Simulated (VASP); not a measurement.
Wanted: the native input for a VASP 6.6.1 run.

```
Task                   : single point
Functional             : LDA
Potentials or basis    : VASP PAW LDA potentials, release 64 (Li_sv, O)
Cutoff                 : 750 eV
k mesh                 : 10 × 10 × 10
Occupations            : gaussian, width 0.05 eV
Spin                   : no spin polarisation
Dipole correction      : no
Further INCAR settings : ALGO = Normal; EDIFF = 1e-06; NBANDS = 13
```

The structure of Li2O lies in POSCAR:

```
Li2O
1.0
    0.0000000000      2.2467441969      2.2467441969
    2.2467441969      0.0000000000      2.2467441969
    2.2467441969      2.2467441969      0.0000000000
Li O
2 1
Direct
    0.2239623229      0.2552075354      0.2447924646
    0.7239623229      0.7552075354      0.7447924646
    0.0225890967     -0.0045178193      0.0045178193
```

This cell differs from its parent crystal: atoms displaced along several vibrational modes.

One way to write it, as run:

INCAR

```
PREC = Accurate
ENCUT = 750
EDIFF = 1E-6
ISMEAR = 0
SIGMA = 0.05
LREAL = False
LASPH = True
NELM = 120
ALGO = Normal
ISIF = 2
LWAVE = False
LCHARG = False
NBANDS = 13
GGA_COMPAT = False
```

KPOINTS

```
Automatic mesh
0
Gamma
  10 10 10
```

Potentials or basis: VASP PAW LDA potentials, release 64 (Li_sv, O).

Launch:

```bash
$ cat potpaw_LDA.64/Li_sv/POTCAR potpaw_LDA.64/O/POTCAR > POTCAR
$ mpirun -np 1 vasp_std > vasp.out
```

Results of the run:

```
Pressure               : 1.3 GPa
Largest force          : 1.049 eV/Å
Band gap on the k mesh : 4.88 eV (least direct gap 5.83 eV)
```

Caveat: the cell differs from its parent crystal (atoms displaced along several vibrational modes); forces of over 1 eV/Å act on the atoms, so gaps and moduli don't describe the material at rest.

Wall time 63 s on 1 thread of AMD EPYC 9R45 96-Core Processor (Zen 5), on a shared host, peak memory 0.2 GiB.
